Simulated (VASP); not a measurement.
Runs of VASP 6.6.1 on ZnS. The structure is that of space group F-43m (No. 216), or close to it. The cells are those of the table. 

```csv
cell,gap on the mesh (eV),pressure (GPa)
"a = 3.962 Å, angles 60.0°, 2 atoms",(b),-4.9
"a = 3.925 Å, angles 60.0°, 2 atoms",1.77,(c)
"a = 3.887 Å, angles 60.0°, 2 atoms",1.89,-1.8
"a = 3.730 Å, angles 60.0°, 2 atoms",(a),8.2
"a = 3.849 Å, angles 60.0°, 2 atoms",2.02,0.1
```

Alike in all rows: task single point; level PBE; potentials or basis VASP PAW PBE potentials, release 64 (Zn, S); no spin polarisation; k mesh 8 × 8 × 8; cutoff (eV) 500; smearing gaussian 0.02 eV.

Question: Fill in the values left out.

Answer: (a) 2.44; (b) 1.65; (c) -3.5.

Caveats: the cell stands under tension (at least some runs); the cell stands under pressure (at least some runs).

Time and hardware: 5 timed runs behind this (PBE single point; inputs of 2 atoms) needed 10 to 17 s of wall time each (median 14 s), on one MPI rank of Intel Xeon (Emerald Rapids) or Intel Xeon 8481C. The hosts were shared with other jobs, which can slow a run.
